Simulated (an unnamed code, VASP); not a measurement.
## Two plane-wave programs on Fe

Contents of INCAR:

```
  PREC = Accurate
  ENCUT = 600
  EDIFF = 1E-6
  ISMEAR = -1
  SIGMA = 0.05
  LREAL = False
  LASPH = True
  NELM = 200
  ALGO = Normal
  ISIF = 2
  LWAVE = False
  LCHARG = True
  ISPIN = 2
  MAGMOM = 1.418 -1.418
  LORBIT = 11
  LMAXMIX = 4
  GGA = RE
  LELF = True
  LVHAR = True
  NBANDS = 19
  GGA_COMPAT = False
```

The input KPOINTS:

```
regular mesh
0
Gamma
  18 18 18
```

Contents of POSCAR:

```
Fe
1.0
    2.8199927237      0.0000000000      0.0000000000
    0.0000000000      2.8199927237      0.0000000000
    0.0000000000      0.0000000000      2.8199927237
Fe
2
Direct
    0.0000000000      0.0000000000      0.0000000000
    0.5000000000      0.5000000000      0.5000000000
```

Input for the unnamed code:

```yaml
crystal:
  lattice:
    - [2.8199927237, 0.0, 0.0]
    - [0.0, 2.8199927237, 0.0]
    - [0.0, 0.0, 2.8199927237]
  atoms:
    - { symbol: Fe, position: [0.0, 0.0, 0.0], spin: 1.418 }
    - { symbol: Fe, position: [0.5, 0.5, 0.5], spin: -1.418 }
hamiltonian:
  xc: revpbe
  pseudopotentials:
    kind: paw
    paw:
      Fe: "pseudopotentials/Fe.paw"
basis:
  ecutwfc: 420
  fft_grid_basis: typed
kpoints:
  mp_grid: { grid: [18, 18, 18], shift: [0, 0, 0] }
magnetization:
  spin_polarized: true
scf:
  occupations: { method: fermi_dirac, width: 0.05 }
```

Alike in both runs: task single point; functional revPBE; k mesh 18 × 18 × 18; occupations fermi-dirac, width 0.05 eV; collinear spin.

|  | VASP | unnamed code |
| --- | --- | --- |
| version | VASP 6.6.1 | unnamed code |
| potentials or method | VASP PAW PBE potentials, release 64 (Fe) | plane waves (420 eV) with PAW, scalar-relativistic |
| plane-wave cutoff (eV) | 600 | 420 |
| valence electrons in the cell | 16 | 32 |

The unnamed code gave:

| Quantity | Value |
| --- | --- |
| net moment per atom (μB) | 2.16 |
| size of the moment on the site where the two differ most (μB) | 2.21 |

Task: Estimate VASP's values.

Result: net moment per atom (μB): 0.00; size of the moment on the site where the two differ most (μB): 1.49.

The net moments are unlike, so the other rows may belong to different states. VASP's potentials were made for PBE, not for revPBE. Site moments also hang on the region over which each program counts them. VASP's potentials hold 16 valence electrons a cell and the unnamed code's 32, so a difference there can come from the potentials and not from the codes. The unnamed code's warnings: look outside group, seeded moment not kept, stability check not made.
